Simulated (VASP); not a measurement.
Input of a VASP 6.6.1 run:

File INCAR:

```
SYSTEM = Rh
ALGO = Normal
EDIFF = 1E-6
ENCUT = 500
GGA = CA
GGA_COMPAT = .FALSE.
ISIF = 2
ISMEAR = -1
LASPH = .TRUE.
LCHARG = .TRUE.
LELF = .TRUE.
LREAL = .FALSE.
LVHAR = .TRUE.
LWAVE = .FALSE.
NBANDS = 14
NELM = 120
PREC = Accurate
SIGMA = 0.15
```

The input KPOINTS:

```
k-points
0
G
  20 20 20
  0 0 0
```

The input POSCAR:

```
Rh
1.0
    0.0000000000      1.8728696595      1.8728696595
    1.8728696595      0.0000000000      1.8728696595
    1.8728696595      1.8728696595      0.0000000000
Rh
1
Direct
    0.0000000000      0.0000000000      0.0000000000
```

Potentials or basis: VASP PAW LDA potentials, release 64 (Rh_pv).

Run with:

```bash
$ cat potpaw_LDA.64/Rh_pv/POTCAR > POTCAR
$ mpirun -np 1 vasp_std > vasp.out
```

(1) Predict the pressure.

(2) What does it give for the band gap on the k mesh?

Answers

(1) 4.0 GPa.

(2) zero (an odd number of electrons rules out a gap without spin polarisation).

Caveat: the cell stands under pressure.

Time and hardware: the LDA single point behind this took 24 s of wall time on one MPI rank of Intel Xeon 8481C. The host was shared, so the time is rough.
